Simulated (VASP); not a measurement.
# Ge4Sb2O (I4/mmm) in VASP: further runs, part 2 of 2

VASP 6.6.1. Earlier steps stand in the parts before.

### 4 Relaxation of cell and atoms, PBE

Contents of INCAR:

```
PREC     = Accurate       # precision mode
ENCUT    = 600            # plane-wave cutoff, eV
EDIFF    = 1E-7           # SCF threshold, eV
ISMEAR   = 0              # smearing method
SIGMA    = 0.1            # smearing width, eV
LREAL    = F              # projectors in reciprocal space
LASPH    = T              # aspherical terms in the spheres
NELM     = 120            # most SCF steps
ALGO     = Normal         # electronic algorithm
ISIF     = 3              # what is computed and relaxed
LWAVE    = F              # write WAVECAR
LCHARG   = F              # write CHGCAR
GGA      = PE             # functional
IBRION   = 2              # ionic algorithm
NSW      = 90             # ionic steps
EDIFFG   = -0.04          # ionic threshold
GGA_COMPAT= F            
NELMIN   = 4
```

Contents of KPOINTS:

```
Automatic mesh
0
Gamma
  4 4 4
```

Contents of POSCAR:

```
Ge4Sb2O
1.0
   -3.1308650600      3.1308650600      4.0726410900
    3.1308650600     -3.1308650600      4.0726410900
    3.1308650600      3.1308650600     -4.0726410900
Ge Sb O
4 2 1
Direct
    0.1998053300      0.1998053300      0.3996106700
    0.8001946700      0.8001946700      0.6003893300
    0.1998053300      0.8001946700      0.0000000000
    0.8001946700      0.1998053300      0.0000000000
    0.2500000000      0.7500000000      0.5000000000
    0.7500000000      0.2500000000      0.5000000000
    0.0000000000      0.0000000000      0.0000000000
```

Potentials or basis: VASP PAW PBE potentials, release 64 (Ge_d, Sb, O).

Started as:

```bash
$ cat potpaw_PBE.64/Ge_d/POTCAR potpaw_PBE.64/Sb/POTCAR potpaw_PBE.64/O/POTCAR > POTCAR
$ mpirun -np 1 vasp_std > vasp.out
```

OUTCAR:

```text
PREC = Accurate
   ENCUT = 600
   EDIFF = 1E-7
   ISMEAR = 0
   LREAL = F
   LASPH = T
   NELM = 120
   ISIF = 3
   GGA = PE
   IBRION = 2
   NSW = 90
   EDIFFG = -0.04
   NELMIN = 4

 ion  position               nearest neighbor table
   1  0.200  0.200  0.400-   7 1.77   4 2.50   3 2.50   6 3.04   5 3.04   5 3.04   6 3.04
   2  0.800  0.800  0.600-   7 1.77   4 2.50   3 2.50   6 3.04   5 3.04   6 3.04   5 3.04
   3  0.200  0.800  0.000-   7 1.77   2 2.50   1 2.50   5 3.04   6 3.04   5 3.04   6 3.04
   4  0.800  0.200  0.000-   7 1.77   2 2.50   1 2.50   6 3.04   5 3.04   6 3.04   5 3.04
   5  0.250  0.750  0.500-   1 3.04   2 3.04   4 3.04   3 3.04   3 3.04   4 3.04   1 3.04   2 3.04

   6  0.750  0.250  0.500-   1 3.04   2 3.04   3 3.04   4 3.04   4 3.04   3 3.04   1 3.04   2 3.04

   7  0.000  0.000  0.000-   3 1.77   4 1.77   1 1.77   2 1.77

  LATTYP: Found a body centered tetragonal cell.
 ALAT       =     6.2617301200
 C/A-ratio  =     1.3008037753

  Lattice vectors:

 A1 = (  -3.1308650600,   3.1308650600,   4.0726410900)
 A2 = (   3.1308650600,  -3.1308650600,   4.0726410900)
 A3 = (   3.1308650600,   3.1308650600,  -4.0726410900)

Analysis of symmetry for initial positions (statically):
=====================================================================
 Subroutine PRICEL returns:
 Original cell was already a primitive cell.

 Routine SETGRP: Setting up the symmetry group for a
 body centered tetragonal supercell.

 Subroutine GETGRP returns: Found 16 space group operations
[... 279 lines left out ...]
  FREE ENERGIE OF THE ION-ELECTRON SYSTEM (eV)
  ---------------------------------------------------
  free  energy   TOTEN  =       -30.6820427072 eV

  energy  without entropy=      -30.6736793989  energy(sigma->0) =      -30.67786105

 E-fermi :   4.8268     XC(G=0):  -9.3805

 val. band max:        4.7799893911   @ k =   0.5000   0.5000   0.5000
 cond. band min:       4.8537365099   @ k =   0.5000   0.5000   0.2500
 fundamental gap:      0.0737471188
 Fermi energy:         4.8268007582

 k-point     1 :       0.0000    0.0000    0.0000
  band No.  band energies     occupation
      1     -20.3864      2.00000
      2     -20.2866      2.00000
      3     -20.2822      2.00000
      4     -20.2822      2.00000
      5     -20.2449      2.00000
      6     -20.2393      2.00000
[... 587 lines left out ...]
     42       6.2886      0.00000
     43       6.4182      0.00000

[... ionic steps 4 to 12 ...]

--------------------------------------- Ionic step       13  -------------------------------------------

 number of electron      71.9999984 magnetization

------------------------ aborting loop because EDIFF is reached ----------------------------------------
[... 77 lines left out ...]
--------------------------------------- Ionic step       15  -------------------------------------------

 number of electron      72.0000009 magnetization

 Free energy of the ion-electron system (eV)
  ---------------------------------------------------
  ext. energy  EPLUGINS =         0.00000000
  ---------------------------------------------------
  free energy    TOTEN  =       -31.17094942 eV

  energy without entropy =      -31.15760124  energy(sigma->0) =      -31.16427533

 E-fermi :   5.5938     XC(G=0):  -9.8898

 val. band max:        5.5896794830   @ k =   0.5000   0.5000   0.2500
 cond. band min:       5.5941411589   @ k =   0.5000   0.5000   0.0000
 fundamental gap:      0.0044616758
 Fermi energy:         5.5937757830

 k-point     1 :       0.0000    0.0000    0.0000
  band No.  band energies     occupation
      1     -19.4765      2.00000
      2     -19.4256      2.00000
      3     -19.4069      2.00000
      4     -19.4069      2.00000
      5     -19.3756      2.00000
      6     -19.3756      2.00000
[... 621 lines left out ...]
  FREE ENERGIE OF THE ION-ELECTRON SYSTEM (eV)
  ---------------------------------------------------
  free  energy   TOTEN  =       -31.1709494220 eV

  energy  without entropy=      -31.1576012370  energy(sigma->0) =      -31.16427533

 reached required accuracy - stopping structural energy minimisation
```

OSZICAR:

```text
N       E                     dE             d eps       ncg     rms          rms(c)
DAV:   1     0.863009267274E+03    0.86301E+03   -0.35961E+04  1315   0.399E+03
DAV:   2     0.144673658994E+03   -0.71834E+03   -0.70121E+03  1118   0.102E+03
[... 195 lines left out ...]
DAV:   3    -0.311709145683E+02    0.34995E-02   -0.67571E-03  1468   0.934E-01    0.640E-02
DAV:   4    -0.311709647577E+02   -0.50189E-04   -0.20215E-03  1201   0.435E-01    0.358E-02
DAV:   5    -0.311709524427E+02    0.12315E-04   -0.20934E-04  1583   0.110E-01    0.221E-02
DAV:   6    -0.311709509842E+02    0.14585E-05   -0.56142E-05  1654   0.462E-02    0.131E-02
DAV:   7    -0.311709488880E+02    0.20962E-05   -0.13731E-05  1468   0.197E-02    0.481E-03
DAV:   8    -0.311709493914E+02   -0.50349E-06   -0.42951E-06  1205   0.102E-02    0.202E-03
DAV:   9    -0.311709494220E+02   -0.30530E-07   -0.20739E-07   889   0.294E-03
  15 F= -.31170949E+02 E0= -.31164275E+02  d E =-.994348E-03
```

It took 13 min on 1 thread of Intel Xeon 6975P-C (Granite Rapids), shared host; peak memory 0.4 GiB.

Results:

```
Free energy                           : -31.1709 eV
Relaxed volume                        : 22.86 Å³/atom
Relaxed cell                          : a = 6.038 Å, b = 6.038 Å, c = 6.038 Å, α = 118.03°, β = 118.03°, γ = 93.44°
Space group after relaxing (to 0.1 Å) : I4/mmm (No. 139)
Energy gained by relaxing             : 595.8 meV/atom
Ionic steps                           : 15
Pressure after relaxing               : 0.1 GPa
Largest force after relaxing          : 0.028 eV/Å
Band gap on the k mesh                : zero (bands 36 and 37 overlap by 0.79 eV)
```

Forces in eV/Å, atoms in the order of the input:
```
Ge   0.020  0.020  0.000
Ge  -0.020 -0.020  0.000
Ge  -0.020  0.020  0.000
Ge   0.020 -0.020  0.000
Sb   0.000  0.000  0.000
Sb   0.000  0.000  0.000
O    0.000  0.000  0.000
```

Step by step:
```
step  energy change (eV)  largest force (eV/Å)  pressure (GPa)  volume (Å³)
   1              0.0000                7.7006           18.53       159.69
   2             -0.7524                1.3753           -9.71       227.27
   3             -3.6816                0.1410           -3.60       187.46
   4             -3.7162                0.3642           -2.85       185.40
   5             -3.7269                0.6215           -2.02       183.27
   6             -3.8644                0.6150           -1.02       176.16
   7             -3.9672                0.6809            3.27       156.66
   8             -3.9879                0.6724            1.72       162.34
   9             -4.0764                0.2786            0.62       161.97
  10             -4.1077                0.1087           -0.48       161.53
  11             -4.1468                0.0977           -0.15       159.85
  12             -4.1622                0.0993            0.38       157.74
  13             -4.1680                0.0869            0.04       159.17
  14             -4.1695                0.0739           -0.29       160.46
  15             -4.1705                0.0281            0.08       160.00
```

Final structure:
```cif
data_structure
_symmetry_space_group_name_H-M 'P 1'
_symmetry_Int_Tables_number 1
_cell_length_a 6.0384
_cell_length_b 6.0384
_cell_length_c 6.0384
_cell_angle_alpha 118.033
_cell_angle_beta 118.033
_cell_angle_gamma 93.442
_cell_volume 160.00
loop_
_atom_site_label
_atom_site_type_symbol
_atom_site_fract_x
_atom_site_fract_y
_atom_site_fract_z
_atom_site_occupancy
Ge1 Ge 0.24151 0.24151 0.48302 1
Ge2 Ge 0.75849 0.75849 0.51698 1
Ge3 Ge 0.24151 0.75849 0.00000 1
Ge4 Ge 0.75849 0.24151 0.00000 1
Sb1 Sb 0.25000 0.75000 0.50000 1
Sb2 Sb 0.75000 0.25000 0.50000 1
O1 O 0.00000 0.00000 0.00000 1
```

Caveat: spin-orbit coupling is left out, which moves the levels of the heavy elements.

### 5 Single point, PBE

This run uses another cell than the first one, of 22.76 Å³/atom.

Contents of INCAR:

```
SYSTEM = Ge4Sb2O
ALGO     = Normal         ! electronic algorithm
EDIFF    = 1E-6           ! SCF threshold, eV
ENCUT    = 600            ! plane-wave cutoff, eV
GGA      = PE             ! functional
GGA_COMPAT= .False.      
ISIF     = 2              ! what is computed and relaxed
ISMEAR   = 0              ! smearing method
LASPH    = .True.         ! aspherical terms in the spheres
LCHARG   = .True.         ! write CHGCAR
LELF     = .True.         ! ELF
LREAL    = .False.        ! projectors in reciprocal space
LVHAR    = .True.       
LWAVE    = .False.        ! write WAVECAR
NBANDS   = 45             ! bands
NELM     = 120            ! most SCF steps
PREC     = Accurate       ! precision mode
SIGMA    = 0.1            ! smearing width, eV
```

Contents of KPOINTS:

```
k-points
0
Gamma
  8 8 8
  0 0 0
```

Contents of POSCAR:

```
Ge4Sb2O
1.0
   -3.1107564401      3.1107564401      4.1165037996
    3.1107564401     -3.1107564401      4.1165037996
    3.1107564401      3.1107564401     -4.1165037996
Ge Sb O
4 2 1
Direct
    0.2424825795      0.2424825795      0.4849651590
    0.7575174205      0.7575174205      0.5150348410
    0.2424825795      0.7575174205      0.0000000000
    0.7575174205      0.2424825795      0.0000000000
    0.2500000000      0.7500000000      0.5000000000
    0.7500000000      0.2500000000      0.5000000000
    0.0000000000      0.0000000000      0.0000000000
```

Potentials or basis: VASP PAW PBE potentials, release 64 (Ge_d, Sb, O).

Started as:

```bash
$ cat potpaw_PBE.64/Ge_d/POTCAR potpaw_PBE.64/Sb/POTCAR potpaw_PBE.64/O/POTCAR > POTCAR
$ mpirun -np 1 vasp_std > vasp.out
```

OUTCAR:

```text
SYSTEM = Ge4Sb2O
   EDIFF = 1E-6
   ENCUT = 600
   GGA = PE
   ISIF = 2
   ISMEAR = 0
   LASPH = .True.
   LREAL = .False.
   NELM = 120
   PREC = Accurate

 ion  position               nearest neighbor table
   1  0.242  0.242  0.485-   7 2.13   5 3.01   5 3.01   6 3.01   6 3.01
   2  0.758  0.758  0.515-   7 2.13   6 3.01   5 3.01   6 3.01   5 3.01
   3  0.242  0.758  0.000-   7 2.13   5 3.01   6 3.01   5 3.01   6 3.01
   4  0.758  0.242  0.000-   7 2.13   6 3.01   5 3.01   6 3.01   5 3.01
   5  0.250  0.750  0.500-   2 3.01   4 3.01   1 3.01   2 3.01   3 3.01   3 3.01   1 3.01   4 3.01

   6  0.750  0.250  0.500-   2 3.01   3 3.01   1 3.01   2 3.01   4 3.01   4 3.01   1 3.01   3 3.01

   7  0.000  0.000  0.000-   1 2.13   2 2.13   3 2.13   4 2.13

  LATTYP: Found a body centered tetragonal cell.
 ALAT       =     6.2215128802
 C/A-ratio  =     1.3233127951

  Lattice vectors:

 A1 = (  -3.1107564401,   3.1107564401,   4.1165037996)
 A2 = (   3.1107564401,  -3.1107564401,   4.1165037996)
 A3 = (   3.1107564401,   3.1107564401,  -4.1165037996)

Analysis of symmetry for initial positions (statically):
=====================================================================
[... 183 lines left out ...]

 val. band max:        5.7138551530   @ k =  -0.2500   0.3750   0.2500
 cond. band min:       5.7479761453   @ k =   0.5000   0.3750   0.0000
 fundamental gap:      0.0341209923
 Fermi energy:         5.7406814635

 k-point     1 :       0.0000    0.0000    0.0000
  band No.  band energies     occupation
      1     -19.3901      2.00000
      2     -19.3462      2.00000
      3     -19.3274      2.00000
      4     -19.3274      2.00000
      5     -19.3013      2.00000
      6     -19.2975      2.00000
[... 1141 lines left out ...]
     44       9.8186      0.00000
     45      10.0476      0.00000

 [... further k-points ...]
[... 5 lines left out ...]
  --------------------------------------------------------------------------------------
  -------------------------------------------------------------------------------------
  Total        0.0177965      0.0177965     -0.0628676      0.0000000      0.0000000      0.0000000
  in kB        0.1789471      0.1789471     -0.6321455      0.0000000      0.0000000      0.0000000
  external PRESSURE =      -0.0914171 kB  Pullay stress =       0.0000000 kB

 VOLUME and BASIS-vectors are now :
 -----------------------------------------------------------------------------
  energy-cutoff  :      600.00
  volume of cell :      159.34
      direct lattice vectors                 reciprocal lattice vectors
    -3.110756440  3.110756440  4.116503800     0.000000000  0.160732609  0.121462295
     3.110756440 -3.110756440  4.116503800     0.160732609  0.000000000  0.121462295
     3.110756440  3.110756440 -4.116503800     0.160732609  0.160732609  0.000000000

 POSITION                                       TOTAL-FORCE (eV/Angst)
 -----------------------------------------------------------------------------------
      1.50861      1.50861      0.00000         0.016511      0.016511     -0.000000
      1.60215      1.60215      4.11650        -0.016511     -0.016511      0.000000
      1.60215     -1.60215      4.11650        -0.016511      0.016511      0.000000
     -1.60215      1.60215      4.11650         0.016511     -0.016511     -0.000000
      3.11076     -0.00000      2.05825         0.000000     -0.000000      0.000000
     -0.00000      3.11076      2.05825        -0.000000     -0.000000      0.000000
      0.00000      0.00000      0.00000        -0.000000     -0.000000      0.000000
 -----------------------------------------------------------------------------------
    total drift:                               -0.000000     -0.000000      0.000000

  FREE ENERGIE OF THE ION-ELECTRON SYSTEM (eV)
  ---------------------------------------------------
  free  energy   TOTEN  =       -31.2614467871 eV

  energy  without entropy=      -31.2467263062  energy(sigma->0) =      -31.25408655
```

OSZICAR:

```text
N       E                     dE             d eps       ncg     rms          rms(c)
DAV:   1     0.826993897896E+03    0.82699E+03   -0.35466E+04  6447   0.379E+03
DAV:   2     0.130730707665E+03   -0.69626E+03   -0.67444E+03  5318   0.100E+03
DAV:   3    -0.191552949034E+02   -0.14989E+03   -0.14608E+03  5898   0.235E+02
DAV:   4    -0.324672462216E+02   -0.13312E+02   -0.13102E+02  6340   0.751E+01
DAV:   5    -0.328599744941E+02   -0.39273E+00   -0.39144E+00  6221   0.140E+01    0.849E+00
DAV:   6    -0.313015312983E+02    0.15584E+01   -0.79975E+00  7947   0.200E+01    0.448E+00
DAV:   7    -0.312643342505E+02    0.37197E-01   -0.21063E+00  5766   0.608E+00    0.239E+00
DAV:   8    -0.312814079863E+02   -0.17074E-01   -0.69095E-01  7146   0.337E+00    0.112E+00
DAV:   9    -0.312588643223E+02    0.22544E-01   -0.99189E-02  7500   0.194E+00    0.230E-01
DAV:  10    -0.312610192357E+02   -0.21549E-02   -0.21514E-02  6201   0.717E-01    0.657E-02
DAV:  11    -0.312613899906E+02   -0.37075E-03   -0.25923E-03  6524   0.211E-01    0.512E-02
DAV:  12    -0.312614400779E+02   -0.50087E-04   -0.37644E-04  6874   0.835E-02    0.149E-02
DAV:  13    -0.312614460859E+02   -0.60081E-05   -0.27835E-05  5940   0.336E-02    0.805E-03
DAV:  14    -0.312614467871E+02   -0.70113E-06   -0.75479E-06  5694   0.114E-02
   1 F= -.31261447E+02 E0= -.31254087E+02  d E =-.147205E-01
```

It took 4.3 min on 1 thread of Intel Xeon 6975P-C (Granite Rapids), shared host; peak memory 0.61 GiB.

Results:

```
Free energy            : -31.2614 eV
Pressure               : 0.0 GPa
Largest force          : 0.023 eV/Å
Band gap on the k mesh : zero (bands 36 and 37 overlap by 0.95 eV)
```

Forces in eV/Å, atoms in the order of the input:
```
Ge   0.017  0.017  0.000
Ge  -0.017 -0.017  0.000
Ge  -0.017  0.017  0.000
Ge   0.017 -0.017  0.000
Sb   0.000  0.000  0.000
Sb   0.000  0.000  0.000
O    0.000  0.000  0.000
```

Caveat: spin-orbit coupling is left out, which moves the levels of the heavy elements.

### 6 The runs side by side

| task | cell | k mesh | gap on the mesh (eV) | pressure (GPa) | largest force (eV/Å) |
| --- | --- | --- | --- | --- | --- |
| single point | a = 6.016 Å, angles 117.3, 117.3, 94.8°, 7 atoms, atomic positions A | 4 × 4 × 4 | none | 18.5 | 7.70 |
| single point | a = 6.035 Å, angles 117.9, 117.9, 93.8°, 7 atoms, atomic positions B | 4 × 4 × 4 | none | 0.0 | 0.01 |
| relaxation of cell and atoms | relaxed from a = 6.016 Å, angles 117.3, 117.3, 94.8°, 7 atoms, atomic positions A | 4 × 4 × 4 | none | 0.1 | 0.03 |
| single point | a = 6.025 Å, angles 117.8, 117.8, 93.8°, 7 atoms, atomic positions B | 8 × 8 × 8 | none | 0.0 | 0.02 |

Alike in all rows: level PBE; potentials or basis VASP PAW PBE potentials, release 64 (Ge_d, Sb, O); no spin polarisation; cutoff (eV) 600; smearing gaussian 0.1 eV.

Caveats: spin-orbit coupling is left out, which moves the levels of the heavy elements; the cell stands under pressure (at least some runs); forces of over 1 eV/Å act on the atoms, so gaps and moduli don't describe the material at rest (at least some runs).

Absolute energies hang on the potentials; compare differences alone.
